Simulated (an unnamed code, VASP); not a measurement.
## GeS: VASP beside the unnamed code

```
CELL_PARAMETERS angstrom
10.78253 0.00000 0.00000
0.00000 3.66823 0.00000
0.00000 0.00000 4.45294
ATOMIC_POSITIONS crystal
Ge 0.12597 0.25000 0.13427
Ge 0.37403 0.75000 0.63427
Ge 0.62597 0.25000 0.36573
Ge 0.87403 0.75000 0.86573
S 0.84705 0.25000 0.50321
S 0.65295 0.75000 0.00321
S 0.34705 0.25000 0.99679
S 0.15295 0.75000 0.49679
```

Alike in both runs: functional PBE; k mesh 4 × 8 × 6; occupations fermi-dirac, width 0.02 eV; no spin polarisation.

The unnamed code relaxed the structure, and its values are those at the end. VASP's run is a single point on that final structure, the one shown.

|  | VASP | unnamed code |
| --- | --- | --- |
| version | VASP 6.6.1 | unnamed code |
| potentials or method | VASP PAW PBE potentials, release 64 (Ge_d, S) | PAW plane waves |
| plane-wave cutoff (eV) | 500 | 420 |
| valence electrons in the cell | 80 | 80 |

VASP gave:

* gap on the k mesh at the Fermi level (eV): 1.24
* pressure (GPa): -0.1

**Question.** What did the unnamed code give for the same quantities?

**Answer.** gap on the k mesh at the Fermi level (eV): 1.24; pressure (GPa): 0.0.

Run times:

- unnamed code: 79 s of wall time on 2 threads of an Intel Xeon Platinum 8488C (Sapphire Rapids), started by `dft run input.yaml --threads 2 --pin off --max-ram 5632MiB --backend cpu --events-out ev --progress --plain --runs-dir out`.

Each run was timed once on a shared host, so it is rough. The unnamed code's time covers its whole relaxation, of 6 steps. The unnamed code was a development build. These times show the scale of the cost.
